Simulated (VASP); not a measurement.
**InSe2: single point with PBEsol**

InSe2:

```
In Se
1.0
     3.92708   -0.05184    0.04150
    -0.05184    3.86016    0.01386
     0.10256    0.03425    9.69354
In Se
2 4
Direct
  0.02074 0.50400 0.70641
  0.50419 0.02990 0.28292
  0.99386 0.52093 0.37688
  0.48230 0.05481 0.62935
  0.97849 0.96352 0.00431
  0.49894 0.46468 0.98522
```

This cell differs from its parent crystal: atoms moved at random and the cell strained at random.

```yaml
Program: VASP 6.6.1
Task: single point
Functional: PBEsol
Potentials_or_basis: VASP PAW PBE potentials, release 64 (In_d, Se)
Cutoff: 520 eV
k_mesh: 8 × 8 × 4
Occupations: gaussian, width 0.1 eV
Spin: no spin polarisation
```

The pressure is -3.2 GPa and the largest force is 0.648 eV/Å. The band gap on the k mesh is zero (bands 25 and 26 overlap by 1.74 eV).

Forces in eV/Å, atoms in the order of the input:
```
In  -0.303  0.434 -0.105
In  -0.020  0.003  0.316
Se   0.044  0.101 -0.507
Se   0.352 -0.536  0.094
Se   0.312  0.029 -0.011
Se  -0.385 -0.032  0.213
```

Stress tensor (GPa, compression positive):
```
-4.37  0.50 -0.25
 0.50 -2.81  0.35
-0.25  0.35 -2.44
```

Levels at points of the mesh, in eV from the Fermi level:
| k point | band 23 | band 24 | band 25 | band 26 | band 27 | band 28 |
| --- | --- | --- | --- | --- | --- | --- |
| (0.00, 0.00, 0.00) | -1.41 | -1.13 | 0.22 | 1.05 | 2.36 | 3.05 |
| (0.50, 0.00, 0.00) | -1.06 | -0.92 | -0.77 | -0.60 | 1.41 | 1.77 |
| (0.00, 0.50, 0.00) | -1.28 | -1.16 | -0.95 | -0.69 | 1.64 | 1.85 |
| (0.50, 0.50, 0.00) | -1.52 | -1.37 | -0.96 | -0.73 | 2.49 | 2.69 |
| (0.00, 0.00, 0.50) | -1.17 | -0.94 | 0.17 | 1.15 | 1.97 | 2.34 |
| (0.50, 0.00, 0.50) | -0.83 | -0.78 | -0.62 | -0.58 | 0.89 | 1.17 |
| (0.00, 0.50, 0.50) | -1.06 | -0.96 | -0.87 | -0.69 | 1.07 | 1.38 |
| (0.50, 0.50, 0.50) | -1.95 | -1.76 | -1.22 | -0.97 | 3.20 | 3.41 |

Wall time 14 min on 1 thread of AMD EPYC 9755 128-Core Processor, with other jobs on the host, peak memory 0.58 GiB.

Caveat: the cell differs from its parent crystal (atoms moved at random and the cell strained at random); the cell stands under tension; the PAW data sets were made with another functional, which shifts forces and pressure a little; spin-orbit coupling is left out, which moves the levels of the heavy elements.
